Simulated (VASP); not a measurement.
Write the native input for VASP 6.6.1 that does the following.

```
Task                   : single point
Functional             : RPBE
Potentials or basis    : VASP PAW PBE potentials, release 64 (Al, O, C, H)
Cutoff                 : 520 eV
k mesh                 : 1 × 1 × 1
Occupations            : gaussian, width 0.03 eV
Spin                   : no spin polarisation
Dipole correction      : no
Further INCAR settings : LREAL = Auto; ALGO = Normal; EDIFF = 1e-06; NBANDS = 256; NELMDL = -8
```

The structure of Al11H3CO16 lies in POSCAR:

```
Al11H3CO16
1.0
    9.5180000000      0.0000000000      0.0000000000
   -4.7590000000      8.2428297932      0.0000000000
    0.0000000000      0.0000000000     23.6715122133
Al O C H
33 48 3 9
Direct
    0.0000000000      0.0000000000      0.1970793700
    0.3293018000      0.1654456500      0.3806861000
    0.3281421600      0.1665537500      0.2681635200
    0.1489810800      0.3195506900      0.4485550600
    0.0007923500      0.0027676700      0.3700891400
    0.3333333300      0.1666666700      0.1056121800
    0.1666666700      0.3333333300      0.1764151000
    0.1621845100      0.3335048900      0.2898254300
    0.0000000000      0.5000000000      0.1970793700
    0.3364886400      0.6624870900      0.3826161300
    0.3328326300      0.6671449900      0.2696346900
    0.1707734200      0.8337266200      0.4244513400
    0.0048471100      0.5020893000      0.3715456000
    0.3333333300      0.6666666700      0.1056121800
    0.1666666700      0.8333333300      0.1764151000
    0.1698281000      0.8341342700      0.2893791800
    0.5000000000      0.0000000000      0.1970793700
    0.8369218300      0.1624532200      0.3812310400
    0.8314558100      0.1611159200      0.2693676200
    0.6734368200      0.3265330800      0.3948284400
    0.5045523900     -0.0063093000      0.3714244700
    0.8333333300      0.1666666700      0.1056121800
    0.6666666700      0.3333333300      0.1764151000
    0.6678373700      0.3333647200      0.2842189600
    0.5000000000      0.5000000000      0.1970793700
    0.8357361600      0.6716119700      0.3821555800
    0.8389304500      0.6710761700      0.2697362600
    0.6724698300      0.8503404200      0.4485383200
    0.4962435100      0.4980944500      0.3575148300
    0.8333333300      0.6666666700      0.1056121800
    0.6666666700      0.8333333300      0.1764151000
    0.6683604600      0.8340961200      0.2898501600
    0.5122342900      0.4950890200      0.4667643600
    0.1531200000      0.0000000000      0.1410136400
    0.0000000000      0.1531200000      0.1410136400
    0.3468800000      0.3468800000      0.1410136400
    0.5036843000      0.1800438900      0.3314944600
    0.3335059400      0.3204695700      0.3234973500
    0.1820150100      0.0138300300      0.3255981400
    0.3489415700      0.0105588200      0.4182097500
   -0.0025385300      0.3383882400      0.4144839800
    0.1634726100      0.1610972000      0.4154928700
    0.0103804200      0.3347171900      0.2346602400
    0.1638070900      0.1797549600      0.2329198600
    0.3196686700      0.4861654600      0.2335261500
    0.1531200000      0.5000000000      0.1410136400
    0.0000000000      0.6531200000      0.1410136400
    0.3468800000      0.8468800000      0.1410136400
    0.4872038500      0.6639248200      0.3251027400
    0.3350751400      0.8231043600      0.3269917700
    0.1826448900      0.5135267300      0.3273962100
    0.3491476400      0.4968361300      0.4239186800
   -0.0037780200      0.8401604800      0.4188318800
    0.1664176900      0.6533211400      0.4202329300
    0.0162652000      0.8362102000      0.2335092000
    0.1663896900      0.6800810900      0.2335920700
    0.3240768900      0.9895138300      0.2345346800
    0.6531200000      0.0000000000      0.1410136400
    0.5000000000      0.1531200000      0.1410136400
    0.8468800000      0.3468800000      0.1410136400
    0.9847349500      0.1642773900      0.3239828900
    0.8248105500      0.3267333600      0.3292412800
    0.6787326200      0.0125144900      0.3241061300
    0.8460756100      0.0026982100      0.4162195500
    0.5019494300      0.3464981000      0.4160870400
    0.6643339900      0.1501508600      0.4175911000
    0.5123760100      0.3323716500      0.2334566000
    0.6670253000      0.1800779000      0.2332626100
    0.8208963300      0.4882908900      0.2334147200
    0.6531200000      0.5000000000      0.1410136400
    0.5000000000      0.6531200000      0.1410136400
    0.8468800000      0.8468800000      0.1410136400
    0.9920412800      0.6687416500      0.3264571800
    0.8328609600      0.8177480000      0.3266567900
    0.6767938600      0.5065108400      0.3267652700
    0.8420003800      0.5068759100      0.4163063100
    0.4976700400      0.8330398000      0.4165363700
    0.6572531500      0.6567471600      0.4215288500
    0.5132900700      0.8335439600      0.2335241100
    0.6661885800      0.6770694600      0.2344692400
    0.8200922900      0.9838959000      0.2329587800
    0.6668346000      0.8516703700      0.5313680800
    0.5428741600      0.4564669200      0.5448653000
    0.1393867300      0.3140135800      0.5313815200
    0.6963298400      0.9759933300      0.5424641300
    0.5483429800      0.7696175700      0.5505341300
    0.7578192100      0.8297528800      0.5517199000
    0.4926613500      0.3256998200      0.5514657200
    0.6739950700      0.5172958500      0.5532159800
    0.4877327700      0.5003883100      0.5755784200
    0.2068964200      0.2631266200      0.5522548700
    0.0103656700      0.2346841700      0.5419602100
    0.1773255300      0.4332861700      0.5502425200
```

One way to write it, as run:

INCAR

```
ALGO = Normal ; EDIFF = 1E-6
ENCUT = 520 ; GGA = RP
GGA_COMPAT = F ; ISIF = 2
ISMEAR = 0 ; LASPH = T
LCHARG = F ; LREAL = Auto
LWAVE = F ; NBANDS = 256
NELM = 120 ; NELMDL = -8
PREC = Accurate ; SIGMA = 0.03
```

KPOINTS

```
k-points
0
Gamma
  1 1 1
```

Potentials or basis: VASP PAW PBE potentials, release 64 (Al, O, C, H).

Command:

```sh
$ cat potpaw_PBE.64/Al/POTCAR potpaw_PBE.64/O/POTCAR potpaw_PBE.64/C/POTCAR potpaw_PBE.64/H/POTCAR > POTCAR
$ mpirun -np 1 vasp_gam > vasp.out
```

Results of the run:

| Property | Result |
| --- | --- |
| Largest force | 6.222 eV/Å |

Caveat: the k points lie up to 0.76 Å⁻¹ apart; there is no dipole correction, which matters where the two faces differ; the PAW data sets were made with another functional, which shifts forces and pressure a little.

Run time: 31 min on 1 thread of Intel(R) Xeon(R) Platinum 8259CL CPU @ 2.50GHz (Skylake/Cascade Lake), with other jobs on the host, peak memory 1.8 GiB.
